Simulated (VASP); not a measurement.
Zn2Ga2O3, 7 atoms in the cell. The structure is trigonal, space group P-3m1 (No. 164). Conventional cell: a = 3.002 Å, b = 3.002 Å, c = 11.747 Å, α = 90.00°, β = 90.00°, γ = 120.00°. Zn (site symmetry 3m) has 1 O at 2.58 Å and 9 Zn at 2.82 to 3.00 Å within 3.4 Å. Within 2.5 Å of Ga (site symmetry 3m) lie 6 O at 1.90 to 2.22 Å. O (site symmetry 3m) has 3 Ga at 1.90 Å and 1 Zn at 2.58 Å within 2.6 Å. Within 3.1 Å of O (site symmetry -3m) lie 6 Ga at 2.22 Å and 12 O at 2.78 to 3.00 Å. The cell was generated, and may not be a known phase.

- Program: VASP 6.6.1
- Task: single point
- Functional: PBE
- Potentials or basis: VASP PAW PBE potentials, release 64 (Zn, Ga_d, O)
- Cutoff: 520 eV
- k mesh: 6 × 6 × 2
- Occupations: gaussian, width 0.1 eV
- Spin: collinear spin, ferromagnetic start
- Starting moments: [0.0, 0.0, 0.0, 0.0, 1.0, 1.0, 1.0] μB
- Dipole correction: no
- Further INCAR settings: ALGO = Fast; EDIFF = 1e-06; NBANDS = 47

Potentials or basis: VASP PAW PBE potentials, release 64 (Zn, Ga_d, O).

Run with:

```bash
$ cat potpaw_PBE.64/Zn/POTCAR potpaw_PBE.64/Ga_d/POTCAR potpaw_PBE.64/O/POTCAR > POTCAR
$ mpirun -np 1 vasp_std > vasp.out
```

Hardware: 1 thread of Oxide Virtual Turin-like Processor, with other jobs on the host.

**Question.** How long does it take, and how much memory?

**Answer.** Run time: 3.8 min on 1 thread of Oxide Virtual Turin-like Processor (shared host), peak memory 0.26 GiB. Counts: scf iterations 16, k points 14.
